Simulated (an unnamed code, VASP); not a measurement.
Two plane-wave programs on Ti3H

```
Ti H
1.0
     4.60374    0.00000    0.00000
    -2.30187    3.98696    0.00000
     0.00000    0.00000   22.49682
Ti H
6 2
Cartesian
  2.3019 1.3290 4.0000
  0.0000 2.6580 4.9397
  0.0000 0.0000 5.8795
  2.3019 1.3290 6.7051
  0.0000 2.6580 7.4342
  0.0000 0.0000 8.4968
  -0.3979 2.8877 11.4968
  0.3979 2.4282 11.4968
```

Alike in both runs: task single point; functional PBE; k mesh 6 × 6 × 1; occupations gaussian, width 0.1 eV; no spin polarisation.

|  | VASP | unnamed code |
| --- | --- | --- |
| version | VASP 6.6.1 | unnamed code |
| potentials or method | VASP PAW PBE potentials, release 64 (Ti_sv, H) | scalar-relativistic, plane waves, PAW |
| plane-wave cutoff (eV) | 520 | 420 |
| valence electrons in the cell | 74 | 74 |

```tsv
	VASP	unnamed code	unnamed code less VASP
gap on the k mesh at the Fermi level (eV)	none	none	-
rms of the force components (eV/Å)	1.015	1.015	0.0000
work function, face that differs most (eV)	3.44	3.44	+0.001
```

Atom by atom the forces differ by 0.005 eV/Å (rms over components). A gap of «none» marks a metal or a gap that the smearing closes.

Time and hardware:

|  | VASP | unnamed code |
| --- | --- | --- |
| wall time | not given | 24 s |
| run on | 1 core | 1 thread |
| processor | Intel Xeon 6975P-C (Granite Rapids) | Intel Xeon Platinum 8488C (Sapphire Rapids) |
| launch command | `mpirun -np 1 vasp_std > vasp.out` | `dft run input.yaml --threads 1 --pin off --max-ram 3072MiB --backend cpu --events-out ev --progress --plain --runs-dir out` |

Each time is that of a single run on a shared host, so it is rough. A run may also have computed things that aren't shown. The unnamed code was a development build. These times show the scale of the cost.
